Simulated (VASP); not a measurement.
# KTaO3 (Pm-3m) in VASP: single point with HSE06

Aim: the single point of KTaO3 with HSE06.

All numbers are computed with VASP 6.6.1; they aren't measurements. Logs are shortened: lines on timing, memory, paths and dates and some standing lists are left out, and cuts for length are marked.

### 1 The cell of the first run

Symmetry: Pm-3m, No. 221, cubic system. Conventional cell: a = 3.985 Å, b = 3.985 Å, c = 3.985 Å, α = 90.00°, β = 90.00°, γ = 90.00°. Within 3.7 Å of K (site symmetry m-3m) lie 12 O at 2.82 Å and 8 Ta at 3.45 Å. Ta (site symmetry m-3m) has 6 O at 1.99 Å within 2.6 Å. O (site symmetry 4/mmm) has 2 Ta at 1.99 Å within 2.6 Å.

### 2 Single point, HSE06

POSCAR

```
KTaO3
1.0
    3.9852998669      0.0000000000      0.0000000000
    0.0000000000      3.9852998669      0.0000000000
    0.0000000000      0.0000000000      3.9852998669
K Ta O
1 1 3
Direct
    0.0000000000      0.0000000000      0.0000000000
    0.5000000000      0.5000000000      0.5000000000
    0.5000000000      0.5000000000      0.0000000000
    0.5000000000      0.0000000000      0.5000000000
    0.0000000000      0.5000000000      0.5000000000
```

INCAR.step1

```
ALGO = Normal ; EDIFF = 1E-5
ENCUT = 520 ; GGA = PE
GGA_COMPAT = False ; ISIF = 2
ISMEAR = 0 ; LASPH = True
LREAL = False ; LWAVE = True
NBANDS = 27 ; NELM = 120
PREC = Accurate ; SIGMA = 0.01
```

INCAR.step2

```
ALGO = Normal ; EDIFF = 1E-6
ENCUT = 520 ; GGA = PE
GGA_COMPAT = False ; HFSCREEN = 0.2079
ISIF = 2 ; ISMEAR = 0
ISTART = 1 ; LASPH = True
LCHARG = True ; LELF = True
LHFCALC = True ; LREAL = False
LVHAR = True ; LWAVE = False
NBANDS = 27 ; NELM = 120
PREC = Accurate ; PRECFOCK = Normal
SIGMA = 0.01
```

KPOINTS

```
k-points
0
Gamma
  4 4 4
```

Potentials or basis: VASP PAW PBE potentials, release 64 (K_sv, Ta_pv, O).

Launch:

```sh
$ cat potpaw_PBE.64/K_sv/POTCAR potpaw_PBE.64/Ta_pv/POTCAR potpaw_PBE.64/O/POTCAR > POTCAR
$ cp INCAR.step1 INCAR
$ mpirun -np 1 vasp_std > vasp.out
$ cp INCAR.step2 INCAR
$ mpirun -np 1 vasp_std > vasp.out
```

OUTCAR:

```text
EDIFF = 1E-6
   ENCUT = 520
   GGA = PE
   HFSCREEN = 0.2079
   ISIF = 2
   ISMEAR = 0
   ISTART = 1
   LASPH = True
   LHFCALC = True
   LREAL = False
   NELM = 120
   PREC = Accurate
   PRECFOCK = Normal

 ion  position               nearest neighbor table
   1  0.000  0.000  0.000-   3 2.82   4 2.82   5 2.82   4 2.82   5 2.82   3 2.82   5 2.82   5 2.82
                             3 2.82   4 2.82   4 2.82   3 2.82   2 3.45   2 3.45   2 3.45   2 3.45
   2  0.500  0.500  0.500-   3 1.99   4 1.99   5 1.99   3 1.99   4 1.99   5 1.99   1 3.45   1 3.45
                             1 3.45   1 3.45   1 3.45   1 3.45   1 3.45   1 3.45
   3  0.500  0.500  0.000-   2 1.99   2 1.99   1 2.82   1 2.82   1 2.82   1 2.82
   4  0.500  0.000  0.500-   2 1.99   2 1.99   1 2.82   1 2.82   1 2.82   1 2.82
   5  0.000  0.500  0.500-   2 1.99   2 1.99   1 2.82   1 2.82   1 2.82   1 2.82

  LATTYP: Found a simple cubic cell.
 ALAT       =     3.9852998669

  Lattice vectors:

 A1 = (   3.9852998669,   0.0000000000,   0.0000000000)
 A2 = (   0.0000000000,   3.9852998669,   0.0000000000)
 A3 = (   0.0000000000,   0.0000000000,   3.9852998669)

Analysis of symmetry for initial positions (statically):
=====================================================================
 Subroutine PRICEL returns:
 Original cell was already a primitive cell.

 Routine SETGRP: Setting up the symmetry group for a
 simple cubic supercell.

 Subroutine GETGRP returns: Found 48 space group operations
 (whereof 48 operations were pure point group operations)
 out of a pool of 48 trial point group operations.

The static configuration has the point symmetry O_h .

Analysis of symmetry for dynamics (positions and initial velocities):
=====================================================================
 Subroutine PRICEL returns:
 Original cell was already a primitive cell.

 Routine SETGRP: Setting up the symmetry group for a
 simple cubic supercell.

 Subroutine GETGRP returns: Found 48 space group operations
 (whereof 48 operations were pure point group operations)
 out of a pool of 48 trial point group operations.

The dynamic configuration has the point symmetry O_h .

 Subroutine INISYM returns: Found 48 space group operations
 (whereof 48 operations are pure point group operations),
 and found     1 'primitive' translations

----------------------------------------------------------------------------------------

                                     Primitive cell

  volume of cell :      63.2970

  direct lattice vectors                    reciprocal lattice vectors
     3.985299867  0.000000000  0.000000000     0.250922147  0.000000000  0.000000000
     0.000000000  3.985299867  0.000000000     0.000000000  0.250922147  0.000000000
     0.000000000  0.000000000  3.985299867     0.000000000  0.000000000  0.250922147

  length of vectors
     3.985299867  3.985299867  3.985299867     0.250922147  0.250922147  0.250922147

  position of ions in fractional coordinates (direct lattice)
     0.000000000  0.000000000  0.000000000
     0.500000000  0.500000000  0.500000000
     0.500000000  0.500000000  0.000000000
     0.500000000  0.000000000  0.500000000
     0.000000000  0.500000000  0.500000000

  ion indices of the primitive-cell ions
   primitive index   ion index
                 1           1
                 2           2
                 3           3
                 4           4
                 5           5

----------------------------------------------------------------------------------------

 KPOINTS: k-points

Automatic generation of k-mesh.
 Grid dimensions read from file:
 generate k-points for:    4    4    4

 Generating k-lattice:

  Cartesian coordinates                     Fractional coordinates (reciprocal lattice)
     0.062730537  0.000000000  0.000000000     0.250000000  0.000000000  0.000000000
     0.000000000  0.062730537  0.000000000     0.000000000  0.250000000  0.000000000
     0.000000000  0.000000000  0.062730537     0.000000000  0.000000000  0.250000000

  Length of vectors
     0.062730537  0.062730537  0.062730537

  Shift w.r.t. Gamma in fractional coordinates (k-lattice)
     0.000000000  0.000000000  0.000000000

 Subroutine IBZKPT returns following result:
 ===========================================

 Found     10 irreducible k-points:

 Following reciprocal coordinates:
            Coordinates               Weight
  0.000000  0.000000  0.000000      1.000000
  0.250000  0.000000  0.000000      6.000000
  0.500000  0.000000  0.000000      3.000000
  0.250000  0.250000  0.000000     12.000000
  0.500000  0.250000  0.000000     12.000000
  0.500000  0.500000  0.000000      3.000000
  0.250000  0.250000  0.250000      8.000000
  0.500000  0.250000  0.250000     12.000000
  0.500000  0.500000  0.250000      6.000000
  0.500000  0.500000  0.500000      1.000000
   k-points           NKPTS =     10   k-points in BZ     NKDIM =     64   number of bands    NBANDS=     27
   number of dos      NEDOS =    301   number of ions     NIONS =      5
   total plane-waves  NPLWV =  27000
   dimension x,y,z NGX =    30 NGY =   30 NGZ =   30
   dimension x,y,z NGXF=    60 NGYF=   60 NGZF=   60
   ions per type =               1   1   3
   NGX,Y,Z   is equivalent  to a cutoff of  12.51, 12.51, 12.51 a.u.
   NGXF,Y,Z  is equivalent  to a cutoff of  25.03, 25.03, 25.03 a.u.
 SYSTEM =  unknown system
   PREC   = accura    normal or accurate (medium, high low for compatibility)
   ISTART =      1    job   : 0-new  1-cont  2-samecut
   ICHARG =      0    charge: 1-file 2-atom 10-const
   ISPIN  =      1    spin polarized calculation?
   LNONCOLLINEAR =      F non collinear calculations
   LSORBIT =      F    spin-orbit coupling
   LASPH  =      T    aspherical Exc in radial PAW
   ENCUT  =  520.0 eV  38.22 Ry    6.18 a.u.   7.41  7.41  7.41*2*pi/ulx,y,z
   NELM   =    120;   NELMIN=  2; NELMDL=  0     # of ELM steps
   EDIFF  = 0.1E-05   stopping-criterion for ELM
   LREAL  =      F    real-space projection
   EDIFFG = 0.1E-04   stopping-criterion for IOM
   NSW    =      0    number of steps for IOM
   IBRION =     -1    ionic relax: 0-MD 1-quasi-New 2-CG
   NFREE  =      0    steps in history (QN), initial steepest desc. (CG)
   ISIF   =      2    stress and relaxation
   ISYM   =      3    0-nonsym 1-usesym 2-fastsym
   POTIM  = 0.5000    time-step for ionic-motion
   TEBEG  =    0.0;   TEEND  =   0.0 temperature during run
   PSTRESS=    0.0 pullay stress
   NELECT =      38.0000    total number of electrons
   NUPDOWN=      -1.0000    fix difference up-down
   EMIN   =  10.00;   EMAX   =-10.00  energy-range for DOS
   EFERMI =   0.00;   METHOD = LEGACY
   ISMEAR =     0;   SIGMA  =   0.01  broadening in eV -4-tet -1-fermi 0-gaus
   EFERMI_NEDOS =   21; number of points for ismear=-14 and -15
   IALGO  =     38    algorithm
   IMIX   =      1    mixing-type and parameters
     AMIX     =   0.40;   BMIX     =  1.00
     AMIX_MAG =   1.60;   BMIX_MAG =  1.00
  volume/ion in A,a.u.               =      12.66        85.43
  Fermi-wavevector in a.u.,A,eV,Ry     =   1.381047  2.609800 25.950255  1.907290
  Thomas-Fermi vector in A             =   2.505867
   LORBIT       =      0    0 simple, 1 ext, 2 COOP (PROOUT), +10 PAW based schemes
   GGA     = PE    functional components
   LHFCALC =     T    Hartree Fock is set to
   PRECFOCK=normal    Normal, Fast or Accurate (Low or Medium for compatibility)
   ENCUT4O =  -1.0   cutoff for four orbital integrals eV
   NKREDX  =     1    reduce k-point grid by
   NKREDY  =     1    reduce k-point grid by
   NKREDZ  =     1    reduce k-point grid by
   AEXX    =    0.2500 exact exchange contribution
   HFSCREEN=    0.2079 screening length (either q_TF or 0.3 A-1)
   HFSCREENC=   0.2079 screening length for correlation (either q_TF or 0.3 A-1)
   ENCUTFOCK=  -1.0 apply spherical cutoff to Coloumb kernel
   IVDW    =     0    specifies the selected vdW correction
   LEPSILON=     F    determine dielectric tensor
   LRPA    =     F    only Hartree local field effects (RPA)
 non-spin polarized calculation
 Gauss-broadening in eV      SIGMA  =   0.01
  energy-cutoff  :      520.00
  volume of cell :       63.30
 maximum number of plane-waves:      1743
 NGX is ok and might be reduce to    30

 number of electron      37.9999976 magnetization

 Free energy of the ion-electron system (eV)
  ---------------------------------------------------
  ext. energy  EPLUGINS =         0.00000000
  ---------------------------------------------------
  free energy    TOTEN  =       -49.36178597 eV

  energy without entropy =      -49.36178597  energy(sigma->0) =      -49.36178597

 E-fermi :   0.8064     XC(G=0):  -8.9431

 val. band max:        0.7180882587   @ k =   0.5000   0.5000   0.5000
 cond. band min:       4.2065478347   @ k =   0.0000   0.0000   0.0000
 fundamental gap:      3.4884595760
 Fermi energy:         0.8064432854

 k-point     1 :       0.0000    0.0000    0.0000
  band No.  band energies     occupation
      1     -35.3504      2.00000
      2     -35.3504      2.00000
      3     -35.3504      2.00000
      4     -28.5192      2.00000
      5     -18.4946      2.00000
      6     -17.7548      2.00000
[... 19 lines left out ...]
     26      10.5353      0.00000
     27      10.5353      0.00000

 k-point     2 :       0.2500    0.0000    0.0000
  band No.  band energies     occupation
      1     -35.4042      2.00000
      2     -35.3470      2.00000
      3     -35.3470      2.00000
      4     -28.5039      2.00000
      5     -18.3829      2.00000
      6     -17.7424      2.00000
[... 19 lines left out ...]
     26      11.2963      0.00000
     27      11.6078      0.00000

 k-point     3 :       0.5000    0.0000    0.0000
  band No.  band energies     occupation
      1     -35.4572      2.00000
      2     -35.3436      2.00000
      3     -35.3436      2.00000
      4     -28.4887      2.00000
      5     -18.3765      2.00000
      6     -17.7299      2.00000
[... 174 lines left out ...]
      1     -35.4460      2.00000
      2     -35.4460      2.00000
      3     -35.3900      2.00000
      4     -28.4657      2.00000
      5     -17.4066      2.00000
      6     -16.7556      2.00000
[... 19 lines left out ...]
     26      13.3233      0.00000
     27      13.7418      0.00000

 k-point    10 :       0.5000    0.5000    0.5000
  band No.  band energies     occupation
      1     -35.4425      2.00000
      2     -35.4425      2.00000
      3     -35.4425      2.00000
      4     -28.4574      2.00000
      5     -16.7140      2.00000
      6     -16.7140      2.00000
[... 19 lines left out ...]
     26      13.3023      0.00000
     27      15.1021      0.00000

------------------------ aborting loop because EDIFF is reached ----------------------------------------

  FORCE on cell =-STRESS in cart. coord.  units (eV):
  Direction    XX          YY          ZZ          XY          YZ          ZX
  --------------------------------------------------------------------------------------
  -------------------------------------------------------------------------------------
  Total        0.1907380      0.1907380      0.1907380      0.0000000      0.0000000      0.0000000
  in kB        4.8279730      4.8279730      4.8279730      0.0000000      0.0000000      0.0000000
  external PRESSURE =       4.8279730 kB  Pullay stress =       0.0000000 kB

 VOLUME and BASIS-vectors are now :
 -----------------------------------------------------------------------------
  energy-cutoff  :      520.00
  volume of cell :       63.30
      direct lattice vectors                 reciprocal lattice vectors
     3.985299867  0.000000000  0.000000000     0.250922147  0.000000000  0.000000000
     0.000000000  3.985299867  0.000000000     0.000000000  0.250922147  0.000000000
     0.000000000  0.000000000  3.985299867     0.000000000  0.000000000  0.250922147

 POSITION                                       TOTAL-FORCE (eV/Angst)
 -----------------------------------------------------------------------------------
      0.00000      0.00000      0.00000         0.000000      0.000000      0.000000
      1.99265      1.99265      1.99265         0.000000      0.000000      0.000000
      1.99265      1.99265      0.00000         0.000000      0.000000      0.000000
      1.99265      0.00000      1.99265         0.000000      0.000000      0.000000
      0.00000      1.99265      1.99265         0.000000      0.000000      0.000000
 -----------------------------------------------------------------------------------
    total drift:                                0.000000      0.000001      0.000000

  FREE ENERGIE OF THE ION-ELECTRON SYSTEM (eV)
  ---------------------------------------------------
  free  energy   TOTEN  =       -49.3617859705 eV

  energy  without entropy=      -49.3617859705  energy(sigma->0) =      -49.36178597
```

It took 62 min on 1 thread of Intel Xeon 8259CL, shared host; peak memory 0.31 GiB.

What came out:

| Item | Value |
| --- | --- |
| Free energy | -49.3618 eV |
| Pressure | 0.5 GPa |
| Band gap on the k mesh | 3.49 eV (least direct gap 4.14 eV) |

Levels at points of the mesh, in eV from the valence-band top:
| k point | band 15 | band 16 | band 17 | band 18 | band 19 | band 20 | band 21 | band 22 | band 23 | band 24 |
| --- | --- | --- | --- | --- | --- | --- | --- | --- | --- | --- |
| (0.00, 0.00, 0.00) | -1.14 | -1.14 | -0.65 | -0.65 | -0.65 | 3.49 | 3.49 | 3.49 | 8.25 | 8.25 |
| (0.50, 0.00, 0.00) | -2.54 | -2.29 | -1.61 | -0.90 | -0.90 | 3.65 | 6.56 | 6.56 | 8.28 | 10.19 |
| (0.50, 0.50, 0.00) | -3.00 | -1.83 | -1.55 | -1.55 | -0.04 | 6.61 | 6.61 | 8.06 | 9.28 | 12.06 |
| (0.50, 0.50, 0.50) | -4.21 | -4.21 | 0.00 | 0.00 | 0.00 | 8.20 | 8.20 | 8.20 | 10.75 | 10.75 |

Caveat: the PAW data sets were made with another functional, which shifts forces and pressure a little; spin-orbit coupling is left out, which moves the levels of the heavy elements.
